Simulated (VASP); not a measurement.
# HfTe2 in VASP: notebook

Runs on HfTe2. Level: PBE+D3(BJ). Tasks: single point.

Everything below comes from runs of VASP 6.6.1. Logs are shortened: lines on timing, memory, paths and dates and some standing lists are left out, and cuts for length are marked.

**1. The cell of the first run**

The cell holds a slab with vacuum, 3 atoms: a = 4.009 Å, b = 4.009 Å, c = 32.000 Å, α = 90.00°, β = 90.00°, γ = 120.00°.

**2. Single point, PBE+D3(BJ)**

Contents of INCAR:

```
ALGO = Normal
DIPOL = 0.5 0.5 0.500
EDIFF = 1E-6
ENCUT = 400
GGA = PE
GGA_COMPAT = F
IDIPOL = 3
ISIF = 2
ISMEAR = 0
IVDW = 12
LASPH = T
LCHARG = F
LDIPOL = T
LREAL = F
LWAVE = F
NBANDS = 18
NELM = 120
NELMDL = -8
PREC = Accurate
SIGMA = 0.1
```

Contents of KPOINTS:

```
k-points
0
Gamma
  12 12 1
```

Contents of POSCAR:

```
HfTe2
1.0
    4.0090000000      0.0000000000      0.0000000000
   -2.0045000000      3.4718958438      0.0000000000
    0.0000000000      0.0000000000     32.0000000000
Hf Te
1 2
Direct
    0.0000000000      0.0000000000      0.5000000000
    0.3333333333      0.6666666667      0.5619218750
    0.6666666667      0.3333333333      0.4380781250
```

Potentials or basis: VASP PAW PBE potentials, release 64 (Hf_pv, Te).

Run with:

```bash
> cat potpaw_PBE.64/Hf_pv/POTCAR potpaw_PBE.64/Te/POTCAR > POTCAR
> mpirun -np 1 vasp_std > vasp.out
```

OUTCAR:

```text
EDIFF = 1E-6
   ENCUT = 400
   GGA = PE
   ISIF = 2
   ISMEAR = 0
   IVDW = 12
   LASPH = T
   LREAL = F
   NELM = 120
   NELMDL = -8
   PREC = Accurate
 IVDW          = 12

 ion  position               nearest neighbor table
   1  0.000  0.000  0.500-   2 3.05   3 3.05   3 3.05   2 3.05   3 3.05   2 3.05
   2  0.333  0.667  0.562-   1 3.05   1 3.05   1 3.05
   3  0.667  0.333  0.438-   1 3.05   1 3.05   1 3.05

  LATTYP: Found a hexagonal cell.
 ALAT       =     4.0090000000
 C/A-ratio  =     7.9820404091

  Lattice vectors:

 A1 = (   4.0090000000,   0.0000000000,   0.0000000000)
 A2 = (  -2.0045000000,   3.4718958438,   0.0000000000)
 A3 = (   0.0000000000,   0.0000000000,  32.0000000000)

Analysis of symmetry for initial positions (statically):
=====================================================================
 Subroutine PRICEL returns:
 Original cell was already a primitive cell.

 Routine SETGRP: Setting up the symmetry group for a
 hexagonal supercell.

 Subroutine GETGRP returns: Found 12 space group operations
 (whereof 12 operations were pure point group operations)
 out of a pool of 24 trial point group operations.

The static configuration has the point symmetry D_3d.

Analysis of symmetry for dynamics (positions and initial velocities):
=====================================================================
 Subroutine PRICEL returns:
 Original cell was already a primitive cell.

 Routine SETGRP: Setting up the symmetry group for a
 hexagonal supercell.

 Subroutine GETGRP returns: Found 12 space group operations
 (whereof 12 operations were pure point group operations)
 out of a pool of 24 trial point group operations.

The dynamic configuration has the point symmetry D_3d.

 Subroutine INISYM returns: Found 12 space group operations
 (whereof 12 operations are pure point group operations),
 and found     1 'primitive' translations

----------------------------------------------------------------------------------------

                                     Primitive cell

  volume of cell :     445.4026

  direct lattice vectors                    reciprocal lattice vectors
     4.009000000  0.000000000  0.000000000     0.249438763  0.144013537  0.000000000
    -2.004500000  3.471895844  0.000000000     0.000000000  0.288027074  0.000000000
     0.000000000  0.000000000 32.000000000     0.000000000  0.000000000  0.031250000

  length of vectors
     4.009000000  4.009000000 32.000000000     0.288027074  0.288027074  0.031250000

  position of ions in fractional coordinates (direct lattice)
     0.000000000  0.000000000  0.500000000
     0.333333333  0.666666667  0.561921875
     0.666666667  0.333333333  0.438078125

  ion indices of the primitive-cell ions
   primitive index   ion index
                 1           1
                 2           2
                 3           3

----------------------------------------------------------------------------------------

 KPOINTS: k-points

Automatic generation of k-mesh.
 Grid dimensions read from file:
 generate k-points for:   12   12    1

 Generating k-lattice:

  Cartesian coordinates                     Fractional coordinates (reciprocal lattice)
     0.020786564  0.012001128  0.000000000     0.083333333 -0.000000000  0.000000000
     0.000000000  0.024002256  0.000000000     0.000000000  0.083333333  0.000000000
     0.000000000  0.000000000  0.031250000     0.000000000  0.000000000  1.000000000

  Length of vectors
     0.024002256  0.024002256  0.031250000

  Shift w.r.t. Gamma in fractional coordinates (k-lattice)
     0.000000000  0.000000000  0.000000000

 Subroutine IBZKPT returns following result:
 ===========================================

 Found     19 irreducible k-points:

 Following reciprocal coordinates:
            Coordinates               Weight
  0.000000  0.000000  0.000000      1.000000
  0.083333  0.000000  0.000000      6.000000
  0.166667  0.000000  0.000000      6.000000
  0.250000  0.000000  0.000000      6.000000
  0.333333 -0.000000  0.000000      6.000000
  0.416667  0.000000  0.000000      6.000000
[... 11 lines left out ...]
  0.333333  0.250000  0.000000     12.000000
  0.333333  0.333333  0.000000      2.000000
   k-points           NKPTS =     19   k-points in BZ     NKDIM =     19   number of bands    NBANDS=     18
   number of dos      NEDOS =    301   number of ions     NIONS =      3
   total plane-waves  NPLWV = 164640
   dimension x,y,z NGX =    28 NGY =   28 NGZ =  210
   dimension x,y,z NGXF=    56 NGYF=   56 NGZF=  420
   ions per type =               1   2
   NGX,Y,Z   is equivalent  to a cutoff of  11.61, 11.61, 10.91 a.u.
   NGXF,Y,Z  is equivalent  to a cutoff of  23.22, 23.22, 21.82 a.u.
 SYSTEM =  unknown system
   PREC   = accura    normal or accurate (medium, high low for compatibility)
   ISTART =      0    job   : 0-new  1-cont  2-samecut
   ICHARG =      2    charge: 1-file 2-atom 10-const
   ISPIN  =      1    spin polarized calculation?
   LNONCOLLINEAR =      F non collinear calculations
   LSORBIT =      F    spin-orbit coupling
   LASPH  =      T    aspherical Exc in radial PAW
   ENCUT  =  400.0 eV  29.40 Ry    5.42 a.u.   6.54  6.54 52.18*2*pi/ulx,y,z
   NELM   =    120;   NELMIN=  2; NELMDL= -8     # of ELM steps
   EDIFF  = 0.1E-05   stopping-criterion for ELM
   LREAL  =      F    real-space projection
   EDIFFG = 0.1E-04   stopping-criterion for IOM
   NSW    =      0    number of steps for IOM
   IBRION =     -1    ionic relax: 0-MD 1-quasi-New 2-CG
   NFREE  =      0    steps in history (QN), initial steepest desc. (CG)
   ISIF   =      2    stress and relaxation
   ISYM   =      2    0-nonsym 1-usesym 2-fastsym
   POTIM  = 0.5000    time-step for ionic-motion
   TEBEG  =    0.0;   TEEND  =   0.0 temperature during run
   PSTRESS=    0.0 pullay stress
   NELECT =      22.0000    total number of electrons
   NUPDOWN=      -1.0000    fix difference up-down
   EMIN   =  10.00;   EMAX   =-10.00  energy-range for DOS
   EFERMI =   0.00;   METHOD = LEGACY
   ISMEAR =     0;   SIGMA  =   0.10  broadening in eV -4-tet -1-fermi 0-gaus
   EFERMI_NEDOS =   21; number of points for ismear=-14 and -15
   IALGO  =     38    algorithm
   IMIX   =      4    mixing-type and parameters
     AMIX     =   0.40;   BMIX     =  1.00
     AMIX_MAG =   1.60;   BMIX_MAG =  1.00
  volume/ion in A,a.u.               =     148.47      1001.91
  Fermi-wavevector in a.u.,A,eV,Ry     =   0.600664  1.135090  4.908942  0.360797
  Thomas-Fermi vector in A             =   1.652607
   LORBIT       =      0    0 simple, 1 ext, 2 COOP (PROOUT), +10 PAW based schemes
   GGA     = PE    functional components
   LHFCALC =     F    Hartree Fock is set to
   AEXX    =    0.0000 exact exchange contribution
   IVDW    =    12    specifies the selected vdW correction
   LEPSILON=     F    determine dielectric tensor
   LRPA    =     F    only Hartree local field effects (RPA)
 non-spin polarized calculation
 Gauss-broadening in eV      SIGMA  =   0.10
  energy-cutoff  :      400.00
  volume of cell :      445.40
 maximum number of plane-waves:      8205
 NGX is ok and might be reduce to    28
   NGX = 13   NGY = 13   NGZ =105

 dipolmoment           0.000000      0.000000      0.000000 electrons x Angstroem

 number of electron      22.0000003 magnetization

 dipolmoment           0.000000      0.000000     -0.000000 electrons x Angstroem

 Free energy of the ion-electron system (eV)
  ---------------------------------------------------
  ext. energy  EPLUGINS =         0.00000000
  ---------------------------------------------------
  free energy    TOTEN  =       -18.25590523 eV

  energy without entropy =      -18.25211137  energy(sigma->0) =      -18.25400830

 E-fermi :  -2.6041     XC(G=0):  -2.4063

 val. band max:       -2.6516178544   @ k =   0.4167   0.0000   0.0000
 cond. band min:      -2.5040777530   @ k =   0.3333  -0.0000   0.0000
 fundamental gap:      0.1475401014
 Fermi energy:        -2.6041291709

 k-point     1 :       0.0000    0.0000    0.0000
  band No.  band energies     occupation
      1     -34.5738      2.00000
      2     -34.5738      2.00000
      3     -34.5094      2.00000
      4     -14.0710      2.00000
      5     -13.4662      2.00000
      6      -6.9809      2.00000
[... 10 lines left out ...]
     17       0.7423      0.00000
     18       1.7114      0.00000

 k-point     2 :       0.0833    0.0000    0.0000
  band No.  band energies     occupation
      1     -34.5770      2.00000
      2     -34.5746      2.00000
      3     -34.5088      2.00000
      4     -14.0106      2.00000
      5     -13.4342      2.00000
      6      -6.9002      2.00000
[... 10 lines left out ...]
     17       0.9960      0.00000
     18       1.8299      0.00000

 k-point     3 :       0.1667    0.0000    0.0000
  band No.  band energies     occupation
      1     -34.5859      2.00000
      2     -34.5767      2.00000
      3     -34.5072      2.00000
      4     -13.8378      2.00000
      5     -13.3438      2.00000
      6      -6.6753      2.00000
[... 10 lines left out ...]
     17       1.5111      0.00000
     18       2.1122      0.00000

 k-point     4 :       0.2500    0.0000    0.0000
  band No.  band energies     occupation
      1     -34.5981      2.00000
      2     -34.5797      2.00000
      3     -34.5049      2.00000
      4     -13.5805      2.00000
      5     -13.2115      2.00000
      6      -6.3962      2.00000
[... 270 lines left out ...]
      4     -12.9706      2.00000
      5     -12.9102      2.00000
      6      -6.5069      2.00000
[... 10 lines left out ...]
     17       1.5356      0.00000
     18       2.8012      0.00000

 k-point    18 :       0.3333    0.2500    0.0000
  band No.  band energies     occupation
      1     -34.6136      2.00000
      2     -34.5998      2.00000
      3     -34.4995      2.00000
      4     -12.8614      2.00000
      5     -12.8278      2.00000
      6      -6.5901      2.00000
[... 10 lines left out ...]
     17       1.4872      0.00000
     18       2.7892      0.00000

 k-point    19 :       0.3333    0.3333    0.0000
  band No.  band energies     occupation
      1     -34.6077      2.00000
      2     -34.6077      2.00000
      3     -34.4992      2.00000
      4     -12.8098      2.00000
      5     -12.8098      2.00000
      6      -6.4037      2.00000
[... 10 lines left out ...]
     17       1.2485      0.00000
     18       3.3047      0.00000

------------------------ aborting loop because EDIFF is reached ----------------------------------------

 vacuum level on the upper side and lower side of the slab       (xc-potential included)        -0.006        -0.006

 Edisp (eV)   -0.82644

 E8    (eV) :    -0.4209

  FORCE on cell =-STRESS in cart. coord.  units (eV):
  Direction    XX          YY          ZZ          XY          YZ          ZX
  --------------------------------------------------------------------------------------
  -------------------------------------------------------------------------------------
  Total      -4.05901    -4.05901    -7.16012     0.00000     0.00000     0.00000
  in kB     -14.60084   -14.60084   -25.75597     0.00000     0.00000     0.00000
  external pressure =      -18.32 kB  Pullay stress =        0.00 kB

 VOLUME and BASIS-vectors are now :
 -----------------------------------------------------------------------------
  energy-cutoff  :      400.00
  volume of cell :      445.40
      direct lattice vectors                 reciprocal lattice vectors
     4.009000000  0.000000000  0.000000000     0.249438763  0.144013537  0.000000000
    -2.004500000  3.471895844  0.000000000     0.000000000  0.288027074  0.000000000
     0.000000000  0.000000000 32.000000000     0.000000000  0.000000000  0.031250000

 POSITION                                       TOTAL-FORCE (eV/Angst)
 -----------------------------------------------------------------------------------
      0.00000      0.00000     16.00000         0.000000      0.000000      0.000000
     -0.00000      2.31460     17.98150        -0.000000      0.000000     -1.801529
      2.00450      1.15730     14.01850         0.000000     -0.000000      1.801529
 -----------------------------------------------------------------------------------
    total drift:                                0.000000     -0.000000     -0.000000

  FREE ENERGIE OF THE ION-ELECTRON SYSTEM (eV)
  ---------------------------------------------------
  free  energy   TOTEN  =       -19.0823445371 eV

  energy  without entropy=      -19.0785506688  energy(sigma->0) =      -19.08044760

 vacuum level on the upper side and lower side of the slab         2.070         2.070
```

It took 3.3 min on 1 thread of Intel Xeon 8481C, shared host; peak memory 0.47 GiB.

What came out:

```
Free energy                : -19.0823 eV
Largest force              : 1.802 eV/Å
Band gap on the k mesh     : zero (bands 11 and 12 overlap by 0.51 eV)
Dispersion energy per atom : -0.275 eV
```

Forces on the atoms (eV/Å):
```
Hf   0.000  0.000  0.000
Te   0.000  0.000 -1.802
Te   0.000  0.000  1.802
```

Caveat: spin-orbit coupling is left out, which moves the levels of the heavy elements.

**3. Single point, PBE+D3(BJ)**

This run uses another cell than the first one.

Contents of INCAR:

```
SYSTEM = HfTe2
  PREC = Accurate
  ENCUT = 400
  EDIFF = 1E-6
  ISMEAR = 0
  SIGMA = 0.1
  LREAL = .False.
  LASPH = .True.
  NELM = 120
  ALGO = Normal
  ISIF = 2
  LWAVE = .False.
  LCHARG = .True.
  LDIPOL = .True.
  IDIPOL = 3
  DIPOL = 0.5 0.5 0.500
  GGA = PE
  IVDW = 12
  LELF = .True.
  LVHAR = .True.
  LVACPOTAV = .True.
  NBANDS = 18
  GGA_COMPAT = .False.
  NELMDL = -8
```

Contents of KPOINTS:

```
regular mesh
0
Gamma
  12 12 1
  0 0 0
```

Contents of POSCAR:

```
HfTe2
1.0
    4.2170000000      0.0000000000      0.0000000000
   -2.1085000000      3.6520291278      0.0000000000
    0.0000000000      0.0000000000     32.0000000000
Hf Te
1 2
Direct
    0.0000000000      0.0000000000      0.5000000000
    0.3333333333      0.6666666667      0.5619218750
    0.6666666667      0.3333333333      0.4380781250
```

Potentials or basis: VASP PAW PBE potentials, release 64 (Hf_pv, Te).

Run with:

```bash
> cat potpaw_PBE.64/Hf_pv/POTCAR potpaw_PBE.64/Te/POTCAR > POTCAR
> mpirun -np 1 vasp_std > vasp.out
```

Run time: 3.3 min. Hardware: 1 thread of Intel Xeon 8481C, shared host; peak memory 0.47 GiB.

Results (log left out):

| Item | Value |
| --- | --- |
| Free energy | -18.5436 eV |
| Largest force | 2.144 eV/Å |
| Band gap on the k mesh | zero (bands 11 and 12 overlap by 0.06 eV) |
| Dispersion energy per atom | -0.247 eV |

Forces on the atoms (eV/Å):
```
Hf   0.000  0.000  0.000
Te   0.000  0.000 -2.144
Te   0.000  0.000  2.144
```

Levels at points of the mesh, in eV from the Fermi level:
| k point | band 8 | band 9 | band 10 | band 11 | band 12 | band 13 | band 14 | band 15 |
| --- | --- | --- | --- | --- | --- | --- | --- | --- |
| (0.00, 0.00, 0.00) | -1.55 | -1.38 | 0.09 | 0.09 | 0.72 | 0.81 | 0.81 | 2.92 |
| (0.50, 0.00, 0.00) | -2.24 | -1.75 | -1.72 | -0.94 | 0.03 | 1.85 | 1.89 | 2.75 |

Caveat: spin-orbit coupling is left out, which moves the levels of the heavy elements.

**4. Single point, PBE+D3(BJ)**

This run uses another cell than the first one.

Changes to INCAR since step 3:

```diff
@@ -12,3 +12,3 @@
   LWAVE = .False.
-  LCHARG = .True.
+  LCHARG = .False.
   LDIPOL = .True.
@@ -18,5 +18,2 @@
   IVDW = 12
-  LELF = .True.
-  LVHAR = .True.
-  LVACPOTAV = .True.
   NBANDS = 18
```

KPOINTS is that of step 3.

Contents of POSCAR:

```
HfTe2
1.0
    4.1130000000      0.0000000000      0.0000000000
   -2.0565000000      3.5619624858      0.0000000000
    0.0000000000      0.0000000000     32.0000000000
Hf Te
1 2
Direct
    0.0000000000      0.0000000000      0.5000000000
    0.3333333333      0.6666666667      0.5599843750
    0.6666666667      0.3333333333      0.4400156250
```

Run with:

```bash
> cat potpaw_PBE.64/Hf_pv/POTCAR potpaw_PBE.64/Te/POTCAR > POTCAR
> mpirun -np 1 vasp_std > vasp.out
```

Wall time 4 min (1 thread of Intel Xeon 8481C, shared host); peak memory 0.44 GiB.

The run converged. Its results:

```
Free energy                : -19.0663 eV
Largest force              : 1.634 eV/Å
Band gap on the k mesh     : zero (bands 11 and 12 overlap by 0.19 eV)
Dispersion energy per atom : -0.265 eV
```

Forces on the atoms (eV/Å):
```
Hf   0.000  0.000  0.000
Te   0.000  0.000 -1.634
Te   0.000  0.000  1.634
```

Levels at points of the mesh, in eV from the Fermi level:
```tsv
k point	band 8	band 9	band 10	band 11	band 12	band 13	band 14	band 15
(0.00, 0.00, 0.00)	-1.66	-1.44	0.19	0.19	0.80	0.88	0.88	3.25
(0.50, 0.00, 0.00)	-2.37	-1.87	-1.79	-0.96	0.01	2.09	2.14	2.99
```

Caveat: spin-orbit coupling is left out, which moves the levels of the heavy elements.

[end of part 1 of 2]

The gap in the log of VASP goes by the Fermi energy; the results here count the filled bands.